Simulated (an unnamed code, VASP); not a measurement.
# One calculation of TiB, two programs

```
CELL_PARAMETERS angstrom
0.00000 2.04847 2.15353
2.04847 0.00000 2.15353
2.04847 2.04847 0.00000
ATOMIC_POSITIONS crystal
Ti 0.75000 0.75000 0.75000
B 0.00000 0.00000 0.00000
```

Change from the starting cell: strain -0.025 along x and y, +0.025 along z, atoms carried along.

Alike in both runs: task single point; functional r2SCAN; k mesh 20 × 20 × 20; occupations gaussian, width 0.15 eV; no spin polarisation.

|  | VASP | unnamed code |
| --- | --- | --- |
| version | VASP 6.6.1 | unnamed code |
| potentials or method | VASP PAW PBE potentials, release 64 (Ti_sv, B) | scalar-relativistic, plane waves, PAW |
| plane-wave cutoff (eV) | 520 | 500 |
| valence electrons in the cell | 15 | 15 |

|  | VASP | unnamed code | unnamed code less VASP |
| --- | --- | --- | --- |
| gap on the k mesh at the Fermi level (eV) | none | none | - |
| pressure (GPa) | 133.7 | 132.6 | -1.06 |
| traceless stress, the component that is largest in VASP (GPa) | 7.56 | 7.55 | -0.011 |

VASP's potentials were made for PBE, not for r2SCAN. A gap of «none» marks a metal or a gap that the smearing closes. Both programs put the cell under a high pressure, so it lies far from rest at this level. With one functional, cell and mesh, what is left measures potentials, basis and numerics.

Noted on VASP's run: the cell as given lies far from equilibrium.

How long it took:

- unnamed code: 14 s of wall time on 1 thread of an Intel Xeon 6975P-C (Granite Rapids), started by `dft run input.yaml --threads 1 --pin off --max-ram 2560MiB --backend cpu --events-out ev --progress --plain --runs-dir out`.

Each time is that of a single run on a host shared with other jobs, which can slow it. A time includes anything else that the run computed. The unnamed code was a development build. These times show the scale of the cost.
